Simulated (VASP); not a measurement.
# Na3Al (Pm-3m) in VASP: further runs, part 2 of 2

VASP 6.6.1. Earlier steps stand in the parts before.

### Step 4. Single point, PBE

This run uses another cell than the first one, of 28.74 Å³/atom.

Input file INCAR:

```
PREC = Accurate ; ENCUT = 500
EDIFF = 1E-6 ; ISMEAR = -1
SIGMA = 0.1 ; LREAL = F
LASPH = T ; NELM = 120
ALGO = Normal ; ISIF = 2
LWAVE = F ; LCHARG = F
GGA = PE ; NBANDS = 20
GGA_COMPAT = F
```

Input file KPOINTS:

```
regular mesh
0
Gamma
  4 4 4
```

Input file POSCAR:

```
Na3Al
1.0
    4.8622952288      0.0000000000      0.0000000000
    0.0000000000      4.8622952288      0.0000000000
    0.0000000000      0.0000000000      4.8622952288
Al Na
1 3
Direct
    0.0000000000      0.0000000000      0.0000000000
    0.0000000000      0.5000000000      0.5000000000
    0.5000000000      0.0000000000      0.5000000000
    0.5000000000      0.5000000000      0.0000000000
```

Potentials or basis: VASP PAW PBE potentials, release 64 (Al, Na_pv).

Command:

```bash
$ cat potpaw_PBE.64/Al/POTCAR potpaw_PBE.64/Na_pv/POTCAR > POTCAR
$ mpirun -np 1 vasp_std > vasp.out
```

OUTCAR:

```text
PREC = Accurate
   ENCUT = 500
   EDIFF = 1E-6
   ISMEAR = -1
   LREAL = F
   LASPH = T
   NELM = 120
   ISIF = 2
   GGA = PE

 ion  position               nearest neighbor table
   1  0.000  0.000  0.000-
   2  0.000  0.500  0.500-
   3  0.500  0.000  0.500-
   4  0.500  0.500  0.000-

  LATTYP: Found a simple cubic cell.
 ALAT       =     4.8622952288

  Lattice vectors:

 A1 = (   4.8622952288,   0.0000000000,   0.0000000000)
 A2 = (   0.0000000000,   4.8622952288,   0.0000000000)
 A3 = (   0.0000000000,   0.0000000000,   4.8622952288)

Analysis of symmetry for initial positions (statically):
=====================================================================
 Subroutine PRICEL returns:
 Original cell was already a primitive cell.

 Routine SETGRP: Setting up the symmetry group for a
 simple cubic supercell.

 Subroutine GETGRP returns: Found 48 space group operations
[... 149 lines left out ...]
  ---------------------------------------------------
  free energy    TOTEN  =        -7.01810282 eV

  energy without entropy =       -6.94231308  energy(sigma->0) =       -6.98020795

 E-fermi :   1.3069     XC(G=0):  -7.4645

 val. band max:        1.2061185988   @ k =   0.5000   0.2500   0.2500
 cond. band min:       1.3776952245   @ k =   0.5000   0.5000   0.2500
 fundamental gap:      0.1715766257
 Fermi energy:         1.3068571023

 k-point     1 :       0.0000    0.0000    0.0000
  band No.  band energies     occupation
      1     -23.1028      2.00000
      2     -23.1028      2.00000
      3     -23.1028      2.00000
      4     -23.0293      2.00000
      5     -23.0293      2.00000
      6     -23.0293      2.00000
[... 219 lines left out ...]
     19      10.7336      0.00000
     20      10.7336      0.00000

------------------------ aborting loop because EDIFF is reached ----------------------------------------

  FORCE on cell =-STRESS in cart. coord.  units (eV):
  Direction    XX          YY          ZZ          XY          YZ          ZX
  --------------------------------------------------------------------------------------
  -------------------------------------------------------------------------------------
  Total       -0.0004537     -0.0004537     -0.0004537     -0.0000000     -0.0000000      0.0000000
  in kB       -0.0063232     -0.0063232     -0.0063232     -0.0000000     -0.0000000      0.0000000
  external PRESSURE =      -0.0063232 kB  Pullay stress =       0.0000000 kB

 VOLUME and BASIS-vectors are now :
 -----------------------------------------------------------------------------
  energy-cutoff  :      500.00
  volume of cell :      114.95
      direct lattice vectors                 reciprocal lattice vectors
     4.862295229  0.000000000  0.000000000     0.205664188  0.000000000  0.000000000
     0.000000000  4.862295229  0.000000000     0.000000000  0.205664188  0.000000000
     0.000000000  0.000000000  4.862295229     0.000000000  0.000000000  0.205664188

 POSITION                                       TOTAL-FORCE (eV/Angst)
 -----------------------------------------------------------------------------------
      0.00000      0.00000      0.00000         0.000000      0.000000      0.000000
      0.00000      2.43115      2.43115         0.000000      0.000000      0.000000
      2.43115      0.00000      2.43115         0.000000      0.000000      0.000000
      2.43115      2.43115      0.00000         0.000000      0.000000      0.000000
 -----------------------------------------------------------------------------------
    total drift:                                0.000000      0.000000      0.000000

  FREE ENERGIE OF THE ION-ELECTRON SYSTEM (eV)
  ---------------------------------------------------
  free  energy   TOTEN  =        -7.0181028196 eV

  energy  without entropy=       -6.9423130751  energy(sigma->0) =       -6.98020795
```

OSZICAR:

```text
N       E                     dE             d eps       ncg     rms          rms(c)
DAV:   1     0.179466936463E+03    0.17947E+03   -0.12022E+04   400   0.113E+03
DAV:   2     0.272682077478E+01   -0.17674E+03   -0.17407E+03   404   0.319E+02
DAV:   3    -0.693312378862E+01   -0.96599E+01   -0.96241E+01   480   0.891E+01
DAV:   4    -0.711626198395E+01   -0.18314E+00   -0.18310E+00   480   0.123E+01
DAV:   5    -0.712344354833E+01   -0.71816E-02   -0.71814E-02   552   0.228E+00    0.106E+00
DAV:   6    -0.703895263983E+01    0.84491E-01   -0.10916E-01   460   0.137E+00    0.601E-01
DAV:   7    -0.701928332601E+01    0.19669E-01   -0.61609E-02   460   0.872E-01    0.227E-01
DAV:   8    -0.701830940504E+01    0.97392E-03   -0.74849E-03   464   0.530E-01    0.112E-01
DAV:   9    -0.701816880024E+01    0.14060E-03   -0.17640E-03   468   0.243E-01    0.500E-02
DAV:  10    -0.701810405585E+01    0.64744E-04   -0.24007E-04   472   0.587E-02    0.759E-03
DAV:  11    -0.701810364621E+01    0.40964E-06   -0.27696E-05   472   0.366E-02    0.314E-03
DAV:  12    -0.701810281964E+01    0.82656E-06   -0.44133E-06   368   0.651E-03
   1 F= -.70181028E+01 E0= -.69802079E+01  d E =-.757897E-01
```

stdout:

```text
POSCAR found type information on POSCAR AlNa
 POSCAR found :  2 types and       4 ions
 scaLAPACK will be used
 LDA part: xc-table for (Slater+PW92), standard interpolation
 POSCAR, INCAR and KPOINTS ok, starting setup
 FFT: planning ... GRIDC
 FFT: planning ... GRID_SOFT
 FFT: planning ... GRID
 WAVECAR not read
 entering main loop
```

Run time: 26 s. Hardware: 1 thread of Intel Xeon 8481C, shared host; peak memory 0.2 GiB.

Results:

```yaml
Free_energy: -7.0181 eV
Pressure: 0.0 GPa
Band_gap_on_the_k_mesh: zero (bands 12 and 13 overlap by 1.92 eV)
```

### Step 5. Relaxation of cell and atoms, PBE

This run uses another cell than the first one, of 28.17 Å³/atom.

Input file INCAR:

```
ALGO     = Normal         # electronic algorithm
EDIFF    = 1E-7           # SCF threshold, eV
EDIFFG   = -0.01          # ionic threshold
ENCUT    = 500            # plane-wave cutoff, eV
GGA      = PE             # functional
GGA_COMPAT= F            
IBRION   = 2              # ionic algorithm
ISIF     = 3              # what is computed and relaxed
ISMEAR   = -1             # smearing method
LASPH    = T              # aspherical terms in the spheres
LCHARG   = F              # write CHGCAR
LREAL    = F              # projectors in reciprocal space
LWAVE    = F              # write WAVECAR
NELM     = 120            # most SCF steps
NELMIN   = 4            
NSW      = 80             # ionic steps
PREC     = Accurate       # precision mode
SIGMA    = 0.1            # smearing width, eV
```

Input file KPOINTS:

```
k-points
0
Gamma
  4 4 4
```

Input file POSCAR:

```
Na3Al
1.0
    4.8300000000      0.0000000000      0.0000000000
    0.0000000000      4.8300000000      0.0000000000
    0.0000000000      0.0000000000      4.8300000000
Al Na
1 3
Direct
    0.0000000000      0.0000000000      0.0000000000
    0.0000000000      0.5000000000      0.5000000000
    0.5000000000      0.0000000000      0.5000000000
    0.5000000000      0.5000000000      0.0000000000
```

Potentials or basis: VASP PAW PBE potentials, release 64 (Al, Na_pv).

Command:

```bash
$ cat potpaw_PBE.64/Al/POTCAR potpaw_PBE.64/Na_pv/POTCAR > POTCAR
$ mpirun -np 1 vasp_std > vasp.out
```

OUTCAR:

```text
EDIFF = 1E-7
   EDIFFG = -0.01
   ENCUT = 500
   GGA = PE
   IBRION = 2
   ISIF = 3
   ISMEAR = -1
   LASPH = T
   LREAL = F
   NELM = 120
   NELMIN = 4
   NSW = 80
   PREC = Accurate

 ion  position               nearest neighbor table
   1  0.000  0.000  0.000-
   2  0.000  0.500  0.500-
   3  0.500  0.000  0.500-
   4  0.500  0.500  0.000-

  LATTYP: Found a simple cubic cell.
 ALAT       =     4.8300000000

  Lattice vectors:

 A1 = (   4.8300000000,   0.0000000000,   0.0000000000)
 A2 = (   0.0000000000,   4.8300000000,   0.0000000000)
 A3 = (   0.0000000000,   0.0000000000,   4.8300000000)

[... 169 lines left out ...]
  Direction    XX          YY          ZZ          XY          YZ          ZX
  --------------------------------------------------------------------------------------
  -------------------------------------------------------------------------------------
  Total        0.2085694      0.2085694      0.2085694     -0.0000000      0.0000000      0.0000000
  in kB        2.9656490      2.9656490      2.9656490     -0.0000000      0.0000000      0.0000000
  external PRESSURE =       2.9656490 kB  Pullay stress =       0.0000000 kB
[... 63 lines left out ...]
--------------------------------------- Ionic step        3  -------------------------------------------

 number of electron      23.9999943 magnetization

 Free energy of the ion-electron system (eV)
  ---------------------------------------------------
  ext. energy  EPLUGINS =         0.00000000
  ---------------------------------------------------
  free energy    TOTEN  =        -7.01768936 eV

  energy without entropy =       -6.94191153  energy(sigma->0) =       -6.97980044

 E-fermi :   1.3115     XC(G=0):  -7.4681

 val. band max:        1.2110979619   @ k =   0.5000   0.2500   0.2500
 cond. band min:       1.3824822126   @ k =   0.5000   0.5000   0.2500
 fundamental gap:      0.1713842506
 Fermi energy:         1.3114871911

 k-point     1 :       0.0000    0.0000    0.0000
  band No.  band energies     occupation
      1     -23.0972      2.00000
      2     -23.0972      2.00000
      3     -23.0972      2.00000
      4     -23.0235      2.00000
      5     -23.0235      2.00000
      6     -23.0235      2.00000
[... 210 lines left out ...]
  FREE ENERGIE OF THE ION-ELECTRON SYSTEM (eV)
  ---------------------------------------------------
  free  energy   TOTEN  =        -7.0176893562 eV

  energy  without entropy=       -6.9419115251  energy(sigma->0) =       -6.97980044

 reached required accuracy - stopping structural energy minimisation
```

CONTCAR:

```text
Na3Al
   1.00000000000000
     4.8604212915577634   -0.0000000000000000    0.0000000000000000
    -0.0000000000000000    4.8604212915577634    0.0000000000000000
    -0.0000000000000000    0.0000000000000000    4.8604212915577634
  Al              Na
     1     3
Direct
     0.0000000000000000    0.0000000000000000    0.0000000000000000
     0.0000000000000000    0.5000000000000000    0.5000000000000000
     0.5000000000000000    0.0000000000000000    0.5000000000000000
     0.5000000000000000    0.5000000000000000    0.0000000000000000

  0.00000000E+00  0.00000000E+00  0.00000000E+00
  0.00000000E+00  0.00000000E+00  0.00000000E+00
  0.00000000E+00  0.00000000E+00  0.00000000E+00
  0.00000000E+00  0.00000000E+00  0.00000000E+00
```

It took 34 s on 1 thread of Intel Xeon 8481C, shared host; peak memory 0.2 GiB.

What came out:

```yaml
Free_energy: -7.0177 eV
Relaxed_volume: 28.71 Å³/atom
Relaxed_cell: a = 4.860 Å, b = 4.860 Å, c = 4.860 Å, α = 90.00°, β = 90.00°, γ = 90.00°
Space_group_after_relaxing_to_0.1_Å: Pm-3m (No. 221)
Energy_gained_by_relaxing: 0.5 meV/atom
Ionic_steps: 3
Pressure_after_relaxing: 0.0 GPa
Band_gap_on_the_k_mesh: zero (bands 12 and 13 overlap by 1.92 eV)
```

The path:
| step | energy change (eV) | largest force (eV/Å) | pressure (GPa) | volume (Å³) |
| --- | --- | --- | --- | --- |
| 1 | 0.0000 | 0.0000 | 0.30 | 112.68 |
| 2 | -0.0013 | 0.0000 | 0.18 | 113.53 |
| 3 | -0.0020 | 0.0000 | 0.01 | 114.82 |

Final structure:
```cif
data_structure
_symmetry_space_group_name_H-M 'P 1'
_symmetry_Int_Tables_number 1
_cell_length_a 4.8604
_cell_length_b 4.8604
_cell_length_c 4.8604
_cell_angle_alpha 90.000
_cell_angle_beta 90.000
_cell_angle_gamma 90.000
_cell_volume 114.82
loop_
_atom_site_label
_atom_site_type_symbol
_atom_site_fract_x
_atom_site_fract_y
_atom_site_fract_z
_atom_site_occupancy
Al1 Al 0.00000 0.00000 0.00000 1
Na1 Na 0.00000 0.50000 0.50000 1
Na2 Na 0.50000 0.00000 0.50000 1
Na3 Na 0.50000 0.50000 0.00000 1
```

Levels at points of the mesh, in eV from the Fermi level:
```
           k point  band 8  band 9  band 10  band 11  band 12  band 13  band 14  band 15  band 16
(0.00, 0.00, 0.00)  -24.33  -24.33    -5.32     0.51     0.85     0.85     0.85     2.84     2.84
(0.50, 0.00, 0.00)  -24.33  -24.33    -4.57    -2.40     1.43     1.43     2.62     2.90     3.52
(0.50, 0.50, 0.00)  -24.34  -24.32    -3.97    -1.29    -1.29    -0.31     1.89     4.08     4.88
(0.50, 0.50, 0.50)  -24.32  -24.32    -3.49    -0.49    -0.49    -0.49     0.96     1.54     1.54
```

### Step 6. Single point, PBE

This run uses another cell than the first one, of 17.62 Å³/atom.

Input file INCAR:

```
PREC = Accurate
ENCUT = 500
EDIFF = 1E-6
ISMEAR = -1
SIGMA = 0.1
LREAL = False
LASPH = True
NELM = 120
ALGO = Normal
ISIF = 2
LWAVE = False
LCHARG = True
GGA = PE
LELF = True
LVHAR = True
NBANDS = 20
GGA_COMPAT = False
```

Input file KPOINTS:

```
Automatic mesh
0
Gamma
  4 4 4
```

Input file POSCAR:

```
Na3Al
1.0
    4.1303649091      0.0000000000      0.0000000000
    0.0000000000      4.1303649091      0.0000000000
    0.0000000000      0.0000000000      4.1303649091
Al Na
1 3
Direct
    0.0000000000      0.0000000000      0.0000000000
    0.5000000000      0.0000000000      0.0000000000
    0.0000000000      0.0000000000      0.5000000000
    0.0000000000      0.5000000000      0.0000000000
```

Potentials or basis: VASP PAW PBE potentials, release 64 (Al, Na_pv).

Command:

```bash
$ cat potpaw_PBE.64/Al/POTCAR potpaw_PBE.64/Na_pv/POTCAR > POTCAR
$ mpirun -np 1 vasp_std > vasp.out
```

OUTCAR:

```text
PREC = Accurate
   ENCUT = 500
   EDIFF = 1E-6
   ISMEAR = -1
   LREAL = False
   LASPH = True
   NELM = 120
   ISIF = 2
   GGA = PE

 ion  position               nearest neighbor table
   1  0.000  0.000  0.000-   2 2.07   3 2.07   4 2.07   3 2.07   4 2.07   2 2.07
   2  0.500  0.000  0.000-   1 2.07   1 2.07
   3  0.000  0.000  0.500-   1 2.07   1 2.07
   4  0.000  0.500  0.000-   1 2.07   1 2.07

  LATTYP: Found a simple cubic cell.
[... 408 lines left out ...]

  FORCE on cell =-STRESS in cart. coord.  units (eV):
  Direction    XX          YY          ZZ          XY          YZ          ZX
  --------------------------------------------------------------------------------------
  -------------------------------------------------------------------------------------
  Total       26.4979312     26.4979312     26.4979312      0.0000000      0.0000000     -0.0000000
  in kB      602.5003230    602.5003230    602.5003230      0.0000000      0.0000000     -0.0000000
  external PRESSURE =     602.5003230 kB  Pullay stress =       0.0000000 kB

 VOLUME and BASIS-vectors are now :
 -----------------------------------------------------------------------------
  energy-cutoff  :      500.00
  volume of cell :       70.46
      direct lattice vectors                 reciprocal lattice vectors
     4.130364909  0.000000000  0.000000000     0.242109359  0.000000000  0.000000000
     0.000000000  4.130364909  0.000000000     0.000000000  0.242109359  0.000000000
     0.000000000  0.000000000  4.130364909     0.000000000  0.000000000  0.242109359

 POSITION                                       TOTAL-FORCE (eV/Angst)
 -----------------------------------------------------------------------------------
      0.00000      0.00000      0.00000         0.000000      0.000000      0.000000
      2.06518      0.00000      0.00000         0.000000      0.000000      0.000000
      0.00000      0.00000      2.06518         0.000000      0.000000      0.000000
      0.00000      2.06518      0.00000         0.000000      0.000000      0.000000
 -----------------------------------------------------------------------------------
    total drift:                                0.000000      0.000000      0.000000

  FREE ENERGIE OF THE ION-ELECTRON SYSTEM (eV)
  ---------------------------------------------------
  free  energy   TOTEN  =         5.2853830577 eV

  energy  without entropy=        5.3336615272  energy(sigma->0) =        5.30952229
```

OSZICAR:

```text
N       E                     dE             d eps       ncg     rms          rms(c)
DAV:   1     0.214028071265E+03    0.21403E+03   -0.12701E+04   400   0.132E+03
DAV:   2     0.160475167845E+02   -0.19798E+03   -0.19500E+03   400   0.375E+02
DAV:   3     0.472390590321E+01   -0.11324E+02   -0.11267E+02   476   0.100E+02
DAV:   4     0.449905012236E+01   -0.22486E+00   -0.22476E+00   460   0.143E+01
DAV:   5     0.448927862323E+01   -0.97715E-02   -0.97713E-02   556   0.264E+00    0.318E+00
DAV:   6     0.516287056834E+01    0.67359E+00   -0.86865E-01   472   0.369E+00    0.161E+00
DAV:   7     0.528368103332E+01    0.12081E+00   -0.45570E-01   448   0.266E+00    0.671E-01
DAV:   8     0.528298693503E+01   -0.69410E-03   -0.43237E-02   440   0.959E-01    0.409E-01
DAV:   9     0.528547569813E+01    0.24888E-02   -0.80035E-03   428   0.364E-01    0.196E-01
DAV:  10     0.528496497999E+01   -0.51072E-03   -0.18363E-03   532   0.215E-01    0.211E-01
DAV:  11     0.528538740714E+01    0.42243E-03   -0.14727E-03   412   0.171E-01    0.747E-03
DAV:  12     0.528538378849E+01   -0.36186E-05   -0.35552E-05   448   0.339E-02    0.993E-03
DAV:  13     0.528538305769E+01   -0.73081E-06   -0.69640E-07   308   0.665E-03
   1 F= 0.52853831E+01 E0= 0.53095223E+01  d E =-.482785E-01
```

stdout:

```text
POSCAR found type information on POSCAR AlNa
 POSCAR found :  2 types and       4 ions
 scaLAPACK will be used
 LDA part: xc-table for (Slater+PW92), standard interpolation
 POSCAR, INCAR and KPOINTS ok, starting setup
 FFT: planning ... GRIDC
 FFT: planning ... GRID_SOFT
 FFT: planning ... GRID
 WAVECAR not read
 entering main loop
```

It took 11 s on 1 thread of Intel Xeon 8481C, shared host; peak memory 0.16 GiB.

What came out:

```yaml
Free_energy: 5.2854 eV
Pressure: 60.3 GPa
Band_gap_on_the_k_mesh: zero (bands 12 and 13 overlap by 2.19 eV)
```

Caveat: the k points lie up to 0.38 Å⁻¹ apart, too coarse for converged energies and pressures of a metal.

### Step 7. The runs side by side

| task | cell | gap on the mesh (eV) | pressure (GPa) |
| --- | --- | --- | --- |
| single point | a = 4.116 Å, 4 atoms, atomic positions A | none | 20.1 |
| relaxation of cell and atoms | relaxed to 40 GPa from a = 4.830 Å, 4 atoms, atomic positions A | none | 40.0 |
| single point | a = 4.862 Å, 4 atoms, atomic positions A | none | 0.0 |
| relaxation of cell and atoms | relaxed from a = 4.830 Å, 4 atoms, atomic positions A | none | 0.0 |
| single point | a = 4.130 Å, 4 atoms, atomic positions B | none | 60.3 |

Alike in all rows: level PBE; potentials or basis VASP PAW PBE potentials, release 64 (Al, Na_pv); no spin polarisation; k mesh 4 × 4 × 4; cutoff (eV) 500; smearing fermi-dirac 0.1 eV.

Caveats: some runs use coarse meshes; the cell is relaxed towards a set pressure, so the run minimises the enthalpy, not the energy (at least some runs); the volume moved by over 15 % at a fixed basis, so the end points are rough (at least some runs).

Total energies depend on the potentials used, so only differences within one code and one set of settings carry meaning.

The gap in the log of VASP goes by the Fermi energy; the results here count the filled bands.